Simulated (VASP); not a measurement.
SrCa:

```
Sr Ca
1.0
     4.12834    0.00000    0.00000
    -2.06417    3.57525    0.00000
     0.00000    0.00000    6.78875
Sr Ca
1 1
Cartesian
  2.0642 1.1917 3.3944
  0.0000 0.0000 0.0000
```

- Program: VASP 6.6.1
- Task: relaxation of cell and atoms
- Functional: LDA
- Potentials or basis: VASP PAW LDA potentials, release 64 (Sr_sv, Ca_sv)
- Cutoff: 500 eV
- k mesh: 7 × 7 × 4
- Occupations: methfessel-paxton, width 0.05 eV
- Spin: no spin polarisation

At the start: pressure -1.7 GPa; volume 50.10 Å³/atom.

**Question.** How do energy, volume and symmetry change on relaxing?

**Answer.** Over 9 steps the energy falls by 42.4 meV/atom and the volume is 43.58 Å³/atom (-13.0 %); space group P-6m2 (No. 187, to 0.1 Å) before and after.

Step by step:
```tsv
step	energy change (eV)	largest force (eV/Å)	pressure (GPa)	volume (Å³)
1	0.0000	0.0000	-1.75	100.20
2	-0.0671	0.0000	-0.84	92.47
3	-0.0834	0.0000	-0.15	87.79
4	-0.0840	0.0000	0.02	86.66
5	-0.0840	0.0000	0.07	86.40
6	-0.0843	0.0000	0.09	86.45
7	-0.0846	0.0000	0.11	86.58
8	-0.0846	0.0000	0.11	86.55
9	-0.0849	0.0000	0.01	87.17
```

Final structure:
```cif
data_structure
_symmetry_space_group_name_H-M 'P 1'
_symmetry_Int_Tables_number 1
_cell_length_a 3.8986
_cell_length_b 3.8986
_cell_length_c 6.6224
_cell_angle_alpha 90.000
_cell_angle_beta 90.000
_cell_angle_gamma 120.000
_cell_volume 87.17
loop_
_atom_site_label
_atom_site_type_symbol
_atom_site_fract_x
_atom_site_fract_y
_atom_site_fract_z
_atom_site_occupancy
Sr1 Sr 0.66667 0.33333 0.50000 1
Ca1 Ca 0.00000 0.00000 0.00000 1
```

Timing: the LDA cell relaxation behind this (2 atoms in its input) took 2.7 min of wall time on one MPI rank of Intel Xeon 8481C. The command was `mpirun -np 1 vasp_std > vasp.out`. The host was shared with other jobs, which can slow a run.
